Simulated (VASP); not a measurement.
Input of a VASP 6.6.1 run:

The input POSCAR:

```
NiSb
1.0
    3.9255492587      0.0000000000      0.0000000000
   -1.9627746293      3.3996253819      0.0000000000
    0.0000000000      0.0000000000      5.1452991343
Sb Ni
2 2
Direct
    0.3333333333      0.6666666667      0.2500000000
    0.6666666667      0.3333333333      0.7500000000
    0.0000000000      0.0000000000      0.0000000000
    0.0000000000      0.0000000000      0.5000000000
```

Contents of INCAR.step1:

```
PREC     = Accurate       # precision mode
ENCUT    = 520            # plane-wave cutoff, eV
ISMEAR   = 0              # smearing method
SIGMA    = 0.1            # smearing width, eV
LREAL    = False          # projectors in reciprocal space
LASPH    = True           # aspherical terms in the spheres
NELM     = 80             # most SCF steps
NBANDS   = 23             # bands
GGA      = PE             # functional
ALGO     = Normal         # electronic algorithm
EDIFF    = 1E-4           # SCF threshold, eV
LWAVE    = True           # write WAVECAR
LCHARG   = False          # write CHGCAR
```

File INCAR.step2:

```
PREC     = Accurate       # precision mode
ENCUT    = 520            # plane-wave cutoff, eV
EDIFF    = 1E-6           # SCF threshold, eV
ISMEAR   = 0              # smearing method
SIGMA    = 0.1            # smearing width, eV
LREAL    = False          # projectors in reciprocal space
LASPH    = True           # aspherical terms in the spheres
NELM     = 80             # most SCF steps
ALGO     = Normal         # electronic algorithm
ISIF     = 2              # what is computed and relaxed
LWAVE    = False          # write WAVECAR
LCHARG   = False          # write CHGCAR
METAGGA  = R2SCAN         # meta-GGA
LMIXTAU  = True         
NBANDS   = 23             # bands
ISTART   = 1
```

KPOINTS

```
Automatic mesh
0
Gamma
  6 6 4
```

Potentials or basis: VASP PAW PBE potentials, release 64 (Sb, Ni).

Command:

```sh
$ cat potpaw_PBE.64/Sb/POTCAR potpaw_PBE.64/Ni/POTCAR > POTCAR
$ cp INCAR.step1 INCAR
$ mpirun -np 1 vasp_std > vasp.out
$ cp INCAR.step2 INCAR
$ mpirun -np 1 vasp_std > vasp.out
```

Question: Predict the pressure.

Answer: -0.1 GPa.

Question: Predict the band gap on the k mesh.

Answer: Zero (bands 15 and 16 overlap by 3.58 eV).

Stress tensor (GPa, compression positive):
```
-0.12  0.00  0.00
 0.00 -0.12  0.00
 0.00  0.00  0.02
```

Caveat: the PAW data sets were made with another functional, which shifts forces and pressure a little; spin-orbit coupling is left out, which moves the levels of the heavy elements. Spin polarisation is off, so any magnetic state and its effect on volume and gap are missing.

Time and hardware: the r2SCAN single point behind this (4 atoms in its input) needed 91 s on one MPI rank of Intel Xeon 6975P-C (Granite Rapids). The host was shared with other jobs.
